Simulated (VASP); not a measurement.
Set up this calculation in VASP 6.6.1, as the native input.

```yaml
Task: G0W0 quasiparticle levels
Functional: PBE
Potentials_or_basis: VASP PAW PBE potentials, release 64 (C_GW)
Cutoff: 500 eV
k_mesh: 2 × 2 × 2
Occupations: gaussian, width 0.01 eV
Spin: no spin polarisation
Dipole_correction: no
GW_scheme: G0W0
GW_iterations: 1
Cutoff_of_the_response_function: 200
Frequency_points: 48
Empty_bands: 440
Further_INCAR_settings: ALGO = EVGW0; EDIFF = 1e-08; NBANDS = 444
```

The system is C.

```
C
1.0
     0.00000    1.78350    1.78350
     1.78350    0.00000    1.78350
     1.78350    1.78350    0.00000
C
2
Direct
  0.00000 0.00000 0.00000
  0.25000 0.25000 0.25000
```

The input as run:

POSCAR

```
C
1.0
    0.0000000000      1.7835000000      1.7835000000
    1.7835000000      0.0000000000      1.7835000000
    1.7835000000      1.7835000000      0.0000000000
C
2
Direct
    0.0000000000      0.0000000000      0.0000000000
    0.2500000000      0.2500000000      0.2500000000
```

INCAR.step1

```
SYSTEM = C
ALGO = Normal
EDIFF = 1E-8
ENCUT = 500
GGA = PE
ISMEAR = 0
LASPH = .TRUE.
LCHARG = .FALSE.
LREAL = .FALSE.
LWAVE = .TRUE.
NELM = 100
PREC = Accurate
SIGMA = 0.01
```

INCAR.step2

```
SYSTEM = C
ALGO = Exact
EDIFF = 1E-8
ENCUT = 500
GGA = PE
ISMEAR = 0
ISTART = 1
LASPH = .TRUE.
LCHARG = .FALSE.
LOPTICS = .TRUE.
LREAL = .FALSE.
LWAVE = .TRUE.
NBANDS = 444
NELM = 1
PREC = Accurate
SIGMA = 0.01
```

INCAR.step3

```
SYSTEM = C
ALGO = EVGW0
EDIFF = 1E-8
ENCUT = 500
ENCUTGW = 200
GGA = PE
ISMEAR = 0
ISTART = 1
LASPH = .TRUE.
LCHARG = .FALSE.
LREAL = .FALSE.
LWAVE = .FALSE.
NBANDS = 444
NBANDSGW = 12
NELMGW = 1
NOMEGA = 48
PREC = Accurate
PRECFOCK = Fast
SIGMA = 0.01
```

KPOINTS

```
k-points
0
G
  2 2 2
  0 0 0
```

Potentials or basis: VASP PAW PBE potentials, release 64 (C_GW).

The run is started by

```console
$ cat potpaw_PBE.64/C_GW/POTCAR > POTCAR
$ cp INCAR.step1 INCAR
$ mpirun -np 1 vasp_std > vasp.out
$ cp INCAR.step2 INCAR
$ mpirun -np 1 vasp_std > vasp.out
$ cp INCAR.step3 INCAR
$ mpirun -np 1 vasp_std > vasp.out
```

Results of the run:

```yaml
Quasiparticle_gap: 5.38 eV
Least_direct_quasiparticle_gap: 7.01 eV
Band_gap_of_the_starting_levels_on_the_mesh: 4.56 eV
Least_direct_gap_of_the_starting_levels_on_the_mesh: 5.50 eV
```

Caveat: the k points lie up to 1.53 Å⁻¹ apart, too coarse for converged energies, forces and pressures; bands, screening cutoff and mesh are small and nothing is extrapolated, so the quasiparticle values aren't converged.

It used 6 s of CPU time on 1 thread of AMD EPYC 7R13 Processor (Zen 3), with other jobs on the host.
